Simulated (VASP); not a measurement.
# KCdRu (P4/mmm) in VASP: notebook, part 2 of 2

VASP 6.6.1. The steps go on from the part before.

## 3. Relaxation of cell and atoms, PBE

Contents of INCAR:

```
SYSTEM = KCdRu
ALGO = Normal ; EDIFF = 1E-7
EDIFFG = -0.04 ; ENCUT = 500
GGA = PE ; GGA_COMPAT = .False.
IBRION = 2 ; ISIF = 3
ISMEAR = 0 ; LASPH = .True.
LCHARG = .False. ; LREAL = .False.
LWAVE = .False. ; NELM = 120
NELMIN = 4 ; NSW = 90
PREC = Accurate ; SIGMA = 0.1
```

Contents of KPOINTS:

```
k-points
0
Gamma
  4 4 4
  0 0 0
```

Contents of POSCAR:

```
KCdRu
1.0
    3.8046844200      0.0000000000      0.0000000000
    0.0000000000      3.8046844200      0.0000000000
    0.0000000000      0.0000000000      5.8325508500
K Cd Ru
1 1 1
Direct
    0.5000000000      0.5000000000      0.5000000000
    0.5000000000      0.5000000000      0.0000000000
    0.0000000000      0.0000000000      0.0000000000
```

Potentials or basis: VASP PAW PBE potentials, release 64 (K_sv, Cd, Ru_pv).

On the command line:

```bash
cat potpaw_PBE.64/K_sv/POTCAR potpaw_PBE.64/Cd/POTCAR potpaw_PBE.64/Ru_pv/POTCAR > POTCAR
mpirun -np 1 vasp_std > vasp.out
```

OUTCAR:

```text
SYSTEM = KCdRu
   EDIFF = 1E-7
   EDIFFG = -0.04
   ENCUT = 500
   GGA = PE
   IBRION = 2
   ISIF = 3
   ISMEAR = 0
   LASPH = .True.
   LREAL = .False.
   NELM = 120
   NELMIN = 4
   NSW = 90
   PREC = Accurate

 ion  position               nearest neighbor table
   1  0.500  0.500  0.500-   2 2.92   2 2.92
   2  0.500  0.500  0.000-   3 2.69   3 2.69   3 2.69   3 2.69   1 2.92   1 2.92
   3  0.000  0.000  0.000-   2 2.69   2 2.69   2 2.69   2 2.69

  LATTYP: Found a simple tetragonal cell.
 ALAT       =     3.8046844200
 C/A-ratio  =     1.5329920188

  Lattice vectors:

 A1 = (   3.8046844200,   0.0000000000,   0.0000000000)
 A2 = (   0.0000000000,   3.8046844200,   0.0000000000)
 A3 = (   0.0000000000,   0.0000000000,   5.8325508500)

Analysis of symmetry for initial positions (statically):
=====================================================================
 Subroutine PRICEL returns:
 Original cell was already a primitive cell.

 Routine SETGRP: Setting up the symmetry group for a
 simple tetragonal supercell.

 Subroutine GETGRP returns: Found 16 space group operations
 (whereof 16 operations were pure point group operations)
 out of a pool of 16 trial point group operations.

The static configuration has the point symmetry D_4h.

Analysis of symmetry for dynamics (positions and initial velocities):
=====================================================================
 Subroutine PRICEL returns:
 Original cell was already a primitive cell.

 Routine SETGRP: Setting up the symmetry group for a
 simple tetragonal supercell.

 Subroutine GETGRP returns: Found 16 space group operations
 (whereof 16 operations were pure point group operations)
 out of a pool of 16 trial point group operations.

The dynamic configuration has the point symmetry D_4h.

 Subroutine INISYM returns: Found 16 space group operations
 (whereof 16 operations are pure point group operations),
 and found     1 'primitive' translations
[... 97 lines left out ...]
   ISYM   =      2    0-nonsym 1-usesym 2-fastsym
   POTIM  = 0.5000    time-step for ionic-motion
   TEBEG  =    0.0;   TEEND  =   0.0 temperature during run
   PSTRESS=    0.0 pullay stress
   NELECT =      35.0000    total number of electrons
   NUPDOWN=      -1.0000    fix difference up-down
   EMIN   =  10.00;   EMAX   =-10.00  energy-range for DOS
   EFERMI =   0.00;   METHOD = LEGACY
   ISMEAR =     0;   SIGMA  =   0.10  broadening in eV -4-tet -1-fermi 0-gaus
   EFERMI_NEDOS =   21; number of points for ismear=-14 and -15
   IALGO  =     38    algorithm
   IMIX   =      4    mixing-type and parameters
     AMIX     =   0.40;   BMIX     =  1.00
     AMIX_MAG =   1.60;   BMIX_MAG =  1.00
  volume/ion in A,a.u.               =      28.14       189.92
  Fermi-wavevector in a.u.,A,eV,Ry     =   1.220672  2.306735 20.273220  1.490040
  Thomas-Fermi vector in A             =   2.355881
   LORBIT       =      0    0 simple, 1 ext, 2 COOP (PROOUT), +10 PAW based schemes
   GGA     = PE    functional components
   LHFCALC =     F    Hartree Fock is set to
   AEXX    =    0.0000 exact exchange contribution
   IVDW    =     0    specifies the selected vdW correction
   LEPSILON=     F    determine dielectric tensor
   LRPA    =     F    only Hartree local field effects (RPA)
 conjugate gradient relaxation of ions
 non-spin polarized calculation
 Gauss-broadening in eV      SIGMA  =   0.10
  energy-cutoff  :      500.00
  volume of cell :       84.43
 maximum number of plane-waves:      2165
 NGX is ok and might be reduce to    28

--------------------------------------- Ionic step        1  -------------------------------------------

 number of electron      35.0000003 magnetization

 Free energy of the ion-electron system (eV)
  ---------------------------------------------------
  ext. energy  EPLUGINS =         0.00000000
  ---------------------------------------------------
  free energy    TOTEN  =        -8.10131513 eV

  energy without entropy =       -8.06830637  energy(sigma->0) =       -8.08481075

------------------------ aborting loop because EDIFF is reached ----------------------------------------

  FORCE on cell =-STRESS in cart. coord.  units (eV):
  Direction    XX          YY          ZZ          XY          YZ          ZX
  --------------------------------------------------------------------------------------
  -------------------------------------------------------------------------------------
  Total       -0.8032853     -0.8032853      3.7661873      0.0000000      0.0000000      0.0000000
  in kB      -15.2434966    -15.2434966     71.4688322      0.0000000      0.0000000      0.0000000
  external PRESSURE =      13.6606130 kB  Pullay stress =       0.0000000 kB
[... 172 lines left out ...]
--------------------------------------- Ionic step        6  -------------------------------------------

 number of electron      35.0000001 magnetization

 Free energy of the ion-electron system (eV)
  ---------------------------------------------------
  ext. energy  EPLUGINS =         0.00000000
  ---------------------------------------------------
  free energy    TOTEN  =        -8.26275710 eV

  energy without entropy =       -8.23177334  energy(sigma->0) =       -8.24726522

 E-fermi :   1.7690     XC(G=0):  -8.7774

 val. band max:        1.7628672482   @ k =   0.5000   0.0000   0.0000
 cond. band min:       1.7958082735   @ k =   0.2500   0.0000   0.5000
 fundamental gap:      0.0329410253
 Fermi energy:         1.7689848568

 k-point     1 :       0.0000    0.0000    0.0000
  band No.  band energies     occupation
      1     -39.6927      2.00000
      2     -39.6927      2.00000
      3     -39.3659      2.00000
      4     -29.3678      2.00000
      5     -12.8394      2.00000
      6     -12.7591      2.00000
[... 451 lines left out ...]
  FREE ENERGIE OF THE ION-ELECTRON SYSTEM (eV)
  ---------------------------------------------------
  free  energy   TOTEN  =        -8.2627570999 eV

  energy  without entropy=       -8.2317733360  energy(sigma->0) =       -8.24726522

 reached required accuracy - stopping structural energy minimisation
```

CONTCAR:

```text
KCdRu
   1.00000000000000
     3.7723359920072852    0.0000000000000000    0.0000000000000000
     0.0000000000000000    3.7723359920072852    0.0000000000000000
     0.0000000000000000    0.0000000000000000    6.3523974439162032
  K               Cd              Ru
     1     1     1
Direct
     0.5000000000000000    0.5000000000000000    0.5000000000000000
     0.5000000000000000    0.5000000000000000    0.0000000000000000
     0.0000000000000000    0.0000000000000000    0.0000000000000000

  0.00000000E+00  0.00000000E+00  0.00000000E+00
  0.00000000E+00  0.00000000E+00  0.00000000E+00
  0.00000000E+00  0.00000000E+00  0.00000000E+00
```

Wall time 3.7 min (1 thread of Intel Xeon 8481C, shared host); peak memory 0.21 GiB.

Results:

```
Free energy                           : -8.2628 eV
Relaxed volume                        : 30.13 Å³/atom
Relaxed cell                          : a = 3.772 Å, b = 3.772 Å, c = 6.352 Å, α = 90.00°, β = 90.00°, γ = 90.00°
Space group after relaxing (to 0.1 Å) : P4/mmm (No. 123)
Energy gained by relaxing             : 53.8 meV/atom
Ionic steps                           : 6
Pressure after relaxing               : 0.0 GPa
Band gap on the k mesh                : zero (an odd number of electrons rules out a gap without spin polarisation)
```

Stress tensor (GPa, compression positive):
```
-0.04  0.00  0.00
 0.00 -0.04  0.00
 0.00  0.00  0.08
```

Step by step:
| step | energy change (eV) | largest force (eV/Å) | pressure (GPa) | volume (Å³) |
| --- | --- | --- | --- | --- |
| 1 | 0.0000 | 0.0000 | 1.37 | 84.43 |
| 2 | -0.1452 | 0.0000 | 1.10 | 87.24 |
| 3 | -0.1523 | 0.0000 | 1.19 | 88.37 |
| 4 | -0.1533 | 0.0000 | 1.16 | 88.11 |
| 5 | -0.1602 | 0.0000 | -0.42 | 91.33 |
| 6 | -0.1614 | 0.0000 | 0.00 | 90.40 |

Final structure:
```cif
data_structure
_symmetry_space_group_name_H-M 'P 1'
_symmetry_Int_Tables_number 1
_cell_length_a 3.7723
_cell_length_b 3.7723
_cell_length_c 6.3524
_cell_angle_alpha 90.000
_cell_angle_beta 90.000
_cell_angle_gamma 90.000
_cell_volume 90.40
loop_
_atom_site_label
_atom_site_type_symbol
_atom_site_fract_x
_atom_site_fract_y
_atom_site_fract_z
_atom_site_occupancy
K1 K 0.50000 0.50000 0.50000 1
Cd1 Cd 0.50000 0.50000 0.00000 1
Ru1 Ru 0.00000 0.00000 0.00000 1
```

Levels at points of the mesh, in eV from the Fermi level:
```
           k point  band 14  band 15  band 16  band 17  band 18  band 19  band 20  band 21
(0.00, 0.00, 0.00)    -0.84    -0.68     0.06     0.06     0.41     0.59     2.17     4.47
(0.50, 0.00, 0.00)    -2.48    -1.18    -1.13    -0.34    -0.01     0.57     2.57     3.55
(0.50, 0.50, 0.00)    -0.40    -0.40    -0.16     0.27     0.79     0.79     2.56     3.75
(0.00, 0.00, 0.50)    -1.27    -0.68    -0.24     0.07     0.07     0.59     3.02     4.38
(0.50, 0.00, 0.50)    -2.31    -1.38    -1.19    -0.24    -0.02     0.58     2.00     2.86
(0.50, 0.50, 0.50)    -0.37    -0.37     0.08     0.27     0.63     0.63     2.24     3.20
```

Caveat: the k points lie up to 0.42 Å⁻¹ apart in the final cell, too coarse for converged energies and pressures of a metal.

## 4. Single point, PBE

This run uses another cell than the first one, of 29.98 Å³/atom.

Contents of INCAR:

```
ALGO = Normal ; EDIFF = 1E-6
ENCUT = 500 ; GGA = PE
GGA_COMPAT = False ; ISIF = 2
ISMEAR = 0 ; LASPH = True
LCHARG = False ; LREAL = False
LWAVE = False ; NBANDS = 24
NELM = 120 ; PREC = Accurate
SIGMA = 0.1
```

Contents of KPOINTS:

```
k-points
0
Gamma
  4 4 4
```

Contents of POSCAR:

```
KCdRu
1.0
    3.7632752307      0.0000000000      0.0000000000
    0.0000000000      3.7632752307      0.0000000000
    0.0000000000      0.0000000000      6.3503953581
K Cd Ru
1 1 1
Direct
    0.5000000000      0.5000000000      0.5000000000
    0.5000000000      0.5000000000      0.0000000000
    0.0000000000      0.0000000000      0.0000000000
```

On the command line:

```bash
cat potpaw_PBE.64/K_sv/POTCAR potpaw_PBE.64/Cd/POTCAR potpaw_PBE.64/Ru_pv/POTCAR > POTCAR
mpirun -np 1 vasp_std > vasp.out
```

Wall time 30 s (1 thread of Intel Xeon 8481C, shared host); peak memory 0.2 GiB.

The run converged. Its results:

```
Free energy            : -8.2647 eV
Pressure               : 0.3 GPa
Band gap on the k mesh : zero (an odd number of electrons rules out a gap without spin polarisation)
```

Stress tensor (GPa, compression positive):
```
0.37 0.00 0.00
0.00 0.37 0.00
0.00 0.00 0.19
```

Levels at points of the mesh, in eV from the Fermi level:
```csv
k point,band 15,band 16,band 17,band 18,band 19,band 20
"(0.00, 0.00, 0.00)",-0.68,0.06,0.06,0.40,0.61,2.17
"(0.50, 0.00, 0.00)",-1.19,-1.14,-0.34,-0.01,0.58,2.57
"(0.50, 0.50, 0.00)",-0.40,-0.16,0.27,0.79,0.79,2.57
"(0.00, 0.00, 0.50)",-0.67,-0.25,0.07,0.07,0.61,3.01
"(0.50, 0.00, 0.50)",-1.39,-1.20,-0.24,-0.02,0.59,2.01
"(0.50, 0.50, 0.50)",-0.37,0.08,0.27,0.63,0.63,2.24
```

Caveat: the k points lie up to 0.42 Å⁻¹ apart, too coarse for converged energies and pressures of a metal.

## 5. Overview

```csv
task,cell,gap on the mesh (eV),pressure (GPa)
single point,"a = 3.805, b = 3.805, c = 5.833 Å, 3 atoms",none,1.4
relaxation of cell and atoms,"relaxed from a = 3.805, b = 3.805, c = 5.833 Å, 3 atoms",none,0.0
single point,"a = 3.763, b = 3.763, c = 6.350 Å, 3 atoms",none,0.3
```

Alike in all rows: level PBE; potentials or basis VASP PAW PBE potentials, release 64 (K_sv, Cd, Ru_pv); no spin polarisation; k mesh 4 × 4 × 4; cutoff (eV) 500; smearing gaussian 0.1 eV.

Caveats: all runs use coarse meshes.

Total energies depend on the potentials used, so only differences within one code and one set of settings carry meaning.

The gap in the log of VASP goes by the Fermi energy; the results here count the filled bands.